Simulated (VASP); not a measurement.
# MgTl2 (P6_3/mmc) in VASP: single point with r2SCAN

Aim: the single point of MgTl2 with r2SCAN.

Everything below comes from runs of VASP 6.6.1. Logs are shortened: lines on timing, memory, paths and dates and some standing lists are left out, and cuts for length are marked.

### Step 1. The cell of the first run

It takes space group P6_3/mmc (No. 194, hexagonal). The conventional cell has a = 6.021 Å, b = 6.021 Å, c = 7.865 Å, α = 90.00°, β = 90.00°, γ = 120.00°. Within 4.6 Å of Mg (site symmetry -6m2) lie 11 Tl at 3.48 to 3.99 Å. Tl (site symmetry -3m) has 8 Tl at 3.93 to 3.99 Å and 6 Mg at 3.99 Å within 5.2 Å. Within 4.6 Å of Tl (site symmetry -6m2) lie 5 Mg at 3.48 to 3.93 Å and 6 Tl at 3.99 Å.

### Step 2. Single point, r2SCAN

Input file POSCAR:

```
MgTl2
1.0
    6.0210237270      0.0000000000      0.0000000000
   -3.0105118635      5.2143595044      0.0000000000
    0.0000000000      0.0000000000      7.8653870000
Mg Tl
2 4
Direct
    0.3333333333      0.6666666667      0.2500000000
    0.6666666667      0.3333333333      0.7500000000
    0.0000000000      0.0000000000      0.0000000000
    0.0000000000      0.0000000000      0.5000000000
    0.6666666667      0.3333333333      0.2500000000
    0.3333333333      0.6666666667      0.7500000000
```

Input file INCAR.step1:

```
SYSTEM = MgTl2
PREC     = Accurate       ! precision mode
ENCUT    = 520            ! plane-wave cutoff, eV
ISMEAR   = 1              ! smearing method
SIGMA    = 0.0624         ! smearing width, eV
LREAL    = .False.        ! projectors in reciprocal space
LASPH    = .True.         ! aspherical terms in the spheres
NELM     = 80             ! most SCF steps
NBANDS   = 37             ! bands
GGA      = PE             ! functional
ALGO     = Normal         ! electronic algorithm
EDIFF    = 1E-4           ! SCF threshold, eV
LWAVE    = .True.         ! write WAVECAR
LCHARG   = .False.        ! write CHGCAR
```

Input file INCAR.step2:

```
SYSTEM = MgTl2
PREC     = Accurate       ! precision mode
ENCUT    = 520            ! plane-wave cutoff, eV
EDIFF    = 1E-6           ! SCF threshold, eV
ISMEAR   = 1              ! smearing method
SIGMA    = 0.0624         ! smearing width, eV
LREAL    = .False.        ! projectors in reciprocal space
LASPH    = .True.         ! aspherical terms in the spheres
NELM     = 80             ! most SCF steps
ALGO     = Normal         ! electronic algorithm
ISIF     = 2              ! what is computed and relaxed
LWAVE    = .False.        ! write WAVECAR
LCHARG   = .False.        ! write CHGCAR
METAGGA  = R2SCAN         ! meta-GGA
LMIXTAU  = .True.       
NBANDS   = 37             ! bands
ISTART   = 1
```

Input file KPOINTS:

```
regular mesh
0
Gamma
  6 6 4
  0 0 0
```

Potentials or basis: VASP PAW PBE potentials, release 64 (Mg, Tl_d).

Started as:

```bash
$ cat potpaw_PBE.64/Mg/POTCAR potpaw_PBE.64/Tl_d/POTCAR > POTCAR
$ cp INCAR.step1 INCAR
$ mpirun -np 1 vasp_std > vasp.out
$ cp INCAR.step2 INCAR
$ mpirun -np 1 vasp_std > vasp.out
```

OUTCAR:

```text
SYSTEM = MgTl2
   PREC = Accurate
   ENCUT = 520
   EDIFF = 1E-6
   ISMEAR = 1
   LREAL = .False.
   LASPH = .True.
   NELM = 80
   ISIF = 2
   METAGGA = R2SCAN
   ISTART = 1

 ion  position               nearest neighbor table
   1  0.333  0.667  0.250-   5 3.48   5 3.48   5 3.48
   2  0.667  0.333  0.750-   6 3.48   6 3.48   6 3.48
   3  0.000  0.000  0.000-   4 3.93   4 3.93   6 3.99   5 3.99   5 3.99   6 3.99   5 3.99   6 3.99

   4  0.000  0.000  0.500-   3 3.93   3 3.93   6 3.99   5 3.99   5 3.99   6 3.99   5 3.99   6 3.99

   5  0.667  0.333  0.250-   1 3.48   1 3.48   1 3.48   4 3.99   3 3.99   3 3.99   4 3.99   3 3.99
                             4 3.99
   6  0.333  0.667  0.750-   2 3.48   2 3.48   2 3.48   4 3.99   3 3.99   4 3.99   3 3.99   4 3.99
                             3 3.99

  LATTYP: Found a hexagonal cell.
 ALAT       =     6.0210237270
 C/A-ratio  =     1.3063205456

  Lattice vectors:

 A1 = (   6.0210237270,   0.0000000000,   0.0000000000)
 A2 = (  -3.0105118635,   5.2143595044,   0.0000000000)
 A3 = (   0.0000000000,   0.0000000000,   7.8653870000)

Analysis of symmetry for initial positions (statically):
=====================================================================
 Subroutine PRICEL returns:
 Original cell was already a primitive cell.

 Routine SETGRP: Setting up the symmetry group for a
 hexagonal supercell.

 Subroutine GETGRP returns: Found 24 space group operations
 (whereof 12 operations were pure point group operations)
 out of a pool of 24 trial point group operations.

The static configuration has the point symmetry D_3d.
 The point group associated with its full space group is D_6h.

Analysis of symmetry for dynamics (positions and initial velocities):
=====================================================================
 Subroutine PRICEL returns:
 Original cell was already a primitive cell.

 Routine SETGRP: Setting up the symmetry group for a
 hexagonal supercell.

 Subroutine GETGRP returns: Found 24 space group operations
 (whereof 12 operations were pure point group operations)
 out of a pool of 24 trial point group operations.

The dynamic configuration has the point symmetry D_3d.
 The point group associated with its full space group is D_6h.

 Subroutine INISYM returns: Found 24 space group operations
 (whereof 12 operations are pure point group operations),
 and found     1 'primitive' translations

----------------------------------------------------------------------------------------

                                     Primitive cell

  volume of cell :     246.9400

  direct lattice vectors                    reciprocal lattice vectors
     6.021023727  0.000000000  0.000000000     0.166084713  0.095889054  0.000000000
    -3.010511864  5.214359504  0.000000000     0.000000000  0.191778108  0.000000000
     0.000000000  0.000000000  7.865387000     0.000000000  0.000000000  0.127139326

  length of vectors
     6.021023727  6.021023727  7.865387000     0.191778108  0.191778108  0.127139326

  position of ions in fractional coordinates (direct lattice)
     0.333333333  0.666666667  0.250000000
     0.666666667  0.333333333  0.750000000
     0.000000000  0.000000000  0.000000000
     0.000000000  0.000000000  0.500000000
     0.666666667  0.333333333  0.250000000
     0.333333333  0.666666667  0.750000000

  ion indices of the primitive-cell ions
   primitive index   ion index
                 1           1
                 2           2
                 3           3
                 4           4
                 5           5
                 6           6

----------------------------------------------------------------------------------------

 KPOINTS: regular mesh

Automatic generation of k-mesh.
 Grid dimensions read from file:
 generate k-points for:    6    6    4

 Generating k-lattice:

  Cartesian coordinates                     Fractional coordinates (reciprocal lattice)
     0.027680786  0.015981509  0.000000000     0.166666667  0.000000000  0.000000000
     0.000000000  0.031963018  0.000000000     0.000000000  0.166666667  0.000000000
     0.000000000  0.000000000  0.031784831     0.000000000  0.000000000  0.250000000

  Length of vectors
     0.031963018  0.031963018  0.031784831

  Shift w.r.t. Gamma in fractional coordinates (k-lattice)
     0.000000000  0.000000000  0.000000000

 Subroutine IBZKPT returns following result:
 ===========================================

 Found     21 irreducible k-points:

 Following reciprocal coordinates:
            Coordinates               Weight
  0.000000  0.000000  0.000000      1.000000
  0.166667 -0.000000  0.000000      6.000000
  0.333333  0.000000  0.000000      6.000000
  0.500000  0.000000  0.000000      3.000000
  0.166667  0.166667  0.000000      6.000000
  0.333333  0.166667  0.000000     12.000000
[... 13 lines left out ...]
  0.333333  0.166667  0.500000     12.000000
  0.333333  0.333333  0.500000      2.000000
   k-points           NKPTS =     21   k-points in BZ     NKDIM =     21   number of bands    NBANDS=     37
   number of dos      NEDOS =    301   number of ions     NIONS =      6
   total plane-waves  NPLWV = 138240
   dimension x,y,z NGX =    48 NGY =   48 NGZ =   60
   dimension x,y,z NGXF=    96 NGYF=   96 NGZF=  120
   ions per type =               2   4
   NGX,Y,Z   is equivalent  to a cutoff of  13.25, 13.25, 12.68 a.u.
   NGXF,Y,Z  is equivalent  to a cutoff of  26.51, 26.51, 25.36 a.u.
 SYSTEM =  MgTl2
   PREC   = accura    normal or accurate (medium, high low for compatibility)
   ISTART =      1    job   : 0-new  1-cont  2-samecut
   ICHARG =      0    charge: 1-file 2-atom 10-const
   ISPIN  =      1    spin polarized calculation?
   LNONCOLLINEAR =      F non collinear calculations
   LSORBIT =      F    spin-orbit coupling
   LASPH  =      T    aspherical Exc in radial PAW
   ENCUT  =  520.0 eV  38.22 Ry    6.18 a.u.  11.20 11.20 14.62*2*pi/ulx,y,z
   NELM   =     80;   NELMIN=  2; NELMDL=  0     # of ELM steps
   EDIFF  = 0.1E-05   stopping-criterion for ELM
   LREAL  =      F    real-space projection
   EDIFFG = 0.1E-04   stopping-criterion for IOM
   NSW    =      0    number of steps for IOM
   IBRION =     -1    ionic relax: 0-MD 1-quasi-New 2-CG
   NFREE  =      0    steps in history (QN), initial steepest desc. (CG)
   ISIF   =      2    stress and relaxation
   ISYM   =      2    0-nonsym 1-usesym 2-fastsym
   POTIM  = 0.5000    time-step for ionic-motion
   TEBEG  =    0.0;   TEEND  =   0.0 temperature during run
   PSTRESS=    0.0 pullay stress
   NELECT =      56.0000    total number of electrons
   NUPDOWN=      -1.0000    fix difference up-down
   EMIN   =  10.00;   EMAX   =-10.00  energy-range for DOS
   EFERMI =   0.00;   METHOD = LEGACY
   ISMEAR =     1;   SIGMA  =   0.06  broadening in eV -4-tet -1-fermi 0-gaus
   EFERMI_NEDOS =   21; number of points for ismear=-14 and -15
   IALGO  =     38    algorithm
   IMIX   =      4    mixing-type and parameters
     AMIX     =   0.40;   BMIX     =  1.00
     AMIX_MAG =   1.60;   BMIX_MAG =  1.00
  volume/ion in A,a.u.               =      41.16       277.74
  Fermi-wavevector in a.u.,A,eV,Ry     =   0.998329  1.886568 13.560394  0.996661
  Thomas-Fermi vector in A             =   2.130545
   LORBIT       =      0    0 simple, 1 ext, 2 COOP (PROOUT), +10 PAW based schemes
   METAGGA = R2SCAN    functional components
   LHFCALC =     F    Hartree Fock is set to
   AEXX    =    0.0000 exact exchange contribution
   IVDW    =     0    specifies the selected vdW correction
   LEPSILON=     F    determine dielectric tensor
   LRPA    =     F    only Hartree local field effects (RPA)
 non-spin polarized calculation
 Methfessel and Paxton  Order N= 1 SIGMA  =   0.06
  energy-cutoff  :      520.00
  volume of cell :      246.94
 maximum number of plane-waves:      6683
 NGX is ok and might be reduce to    48

 number of electron      56.0000008 magnetization

 Free energy of the ion-electron system (eV)
  ---------------------------------------------------
  ext. energy  EPLUGINS =         0.00000000
  ---------------------------------------------------
  free energy    TOTEN  =      -218.62161400 eV

  energy without entropy =     -218.62028110  energy(sigma->0) =     -218.62116970

 E-fermi :   2.4005     XC(G=0):  -8.3807

 val. band max:        2.3981372557   @ k =   0.5000   0.0000   0.2500
 cond. band min:       2.4031973822   @ k =   0.1667  -0.0000   0.5000
 fundamental gap:      0.0050601265
 Fermi energy:         2.4004580128

 k-point     1 :       0.0000    0.0000    0.0000
  band No.  band energies     occupation
      1      -9.6677      2.00000
      2      -9.6482      2.00000
      3      -9.6482      2.00000
      4      -9.6312      2.00000
      5      -9.6312      2.00000
      6      -9.5793      2.00000
[... 29 lines left out ...]
     36       4.7251      0.00000
     37       4.7251      0.00000

 k-point     2 :       0.1667   -0.0000    0.0000
  band No.  band energies     occupation
      1      -9.6657      2.00000
      2      -9.6440      2.00000
      3      -9.6436      2.00000
      4      -9.6257      2.00000
      5      -9.6195      2.00000
      6      -9.5860      2.00000
[... 29 lines left out ...]
     36       5.2165      0.00000
     37       5.3907      0.00000

 k-point     3 :       0.3333    0.0000    0.0000
  band No.  band energies     occupation
      1      -9.6618      2.00000
      2      -9.6358      2.00000
      3      -9.6334      2.00000
      4      -9.6137      2.00000
      5      -9.5975      2.00000
      6      -9.5904      2.00000
[... 29 lines left out ...]
     36       6.5694      0.00000
     37       6.8194      0.00000
[... 641 lines left out ...]
 k-point    20 :       0.3333    0.1667    0.5000
  band No.  band energies     occupation
      1      -9.6167      2.00000
      2      -9.6167      2.00000
      3      -9.5973      2.00000
      4      -9.5973      2.00000
      5      -9.5862      2.00000
      6      -9.5862      2.00000
[... 29 lines left out ...]
     36       5.6341      0.00000
     37       6.9245      0.00000

 k-point    21 :       0.3333    0.3333    0.5000
  band No.  band energies     occupation
      1      -9.6067      2.00000
      2      -9.6067      2.00000
      3      -9.6035      2.00000
      4      -9.6035      2.00000
      5      -9.5820      2.00000
      6      -9.5820      2.00000
[... 29 lines left out ...]
     36       5.2692      0.00000
     37       5.6413      0.00000

------------------------ aborting loop because EDIFF is reached ----------------------------------------

  FORCE on cell =-STRESS in cart. coord.  units (eV):
  Direction    XX          YY          ZZ          XY          YZ          ZX
  --------------------------------------------------------------------------------------
  -------------------------------------------------------------------------------------
  Total       -6.8222704     -6.8222704     -6.7379075      0.0000000      0.0000000      0.0000000
  in kB      -44.2637402    -44.2637402    -43.7163830      0.0000000      0.0000000      0.0000000
  external PRESSURE =     -44.0812878 kB  Pullay stress =       0.0000000 kB

 VOLUME and BASIS-vectors are now :
 -----------------------------------------------------------------------------
  energy-cutoff  :      520.00
  volume of cell :      246.94
      direct lattice vectors                 reciprocal lattice vectors
     6.021023727  0.000000000  0.000000000     0.166084713  0.095889054  0.000000000
    -3.010511864  5.214359504  0.000000000     0.000000000  0.191778108  0.000000000
     0.000000000  0.000000000  7.865387000     0.000000000  0.000000000  0.127139326

 POSITION                                       TOTAL-FORCE (eV/Angst)
 -----------------------------------------------------------------------------------
     -0.00000      3.47624      1.96635        -0.000000     -0.000000      0.000000
      3.01051      1.73812      5.89904        -0.000000      0.000000      0.000000
      0.00000      0.00000      0.00000         0.000000     -0.000000      0.000000
      0.00000      0.00000      3.93269         0.000000     -0.000000      0.000000
      3.01051      1.73812      1.96635         0.000000     -0.000000      0.000000
     -0.00000      3.47624      5.89904         0.000000      0.000000      0.000000
 -----------------------------------------------------------------------------------
    total drift:                                0.000000     -0.000000      0.000000

  FREE ENERGIE OF THE ION-ELECTRON SYSTEM (eV)
  ---------------------------------------------------
  free  energy   TOTEN  =      -218.6216139995 eV

  energy  without entropy=     -218.6202811004  energy(sigma->0) =     -218.62116970
```

Wall time 10 min (1 thread of Intel Xeon 8481C, shared host); peak memory 0.48 GiB.

What came out:

* Free energy: -218.6216 eV
* Pressure: -4.4 GPa
* Band gap on the k mesh: zero (bands 28 and 29 overlap by 1.11 eV)

Levels at points of the mesh, in eV from the Fermi level:
```csv
k point,band 24,band 25,band 26,band 27,band 28,band 29,band 30,band 31,band 32,band 33
"(0.00, 0.00, 0.00)",-4.79,-1.06,0.14,0.14,0.20,0.31,0.31,0.71,1.71,1.72
"(0.50, 0.00, 0.00)",-5.41,-2.40,-1.60,-1.33,-1.10,-0.03,0.87,0.94,1.81,2.99
"(0.00, 0.00, 0.50)",-4.88,-0.30,-0.30,0.54,0.54,0.54,0.54,0.71,0.71,1.24
"(0.50, 0.00, 0.50)",-5.87,-2.23,-2.23,-0.65,-0.65,0.76,0.76,1.71,1.71,3.19
```

Caveat: the cell stands under tension; the PAW data sets were made with another functional, which shifts forces and pressure a little; spin-orbit coupling is left out, which moves the levels of the heavy elements.
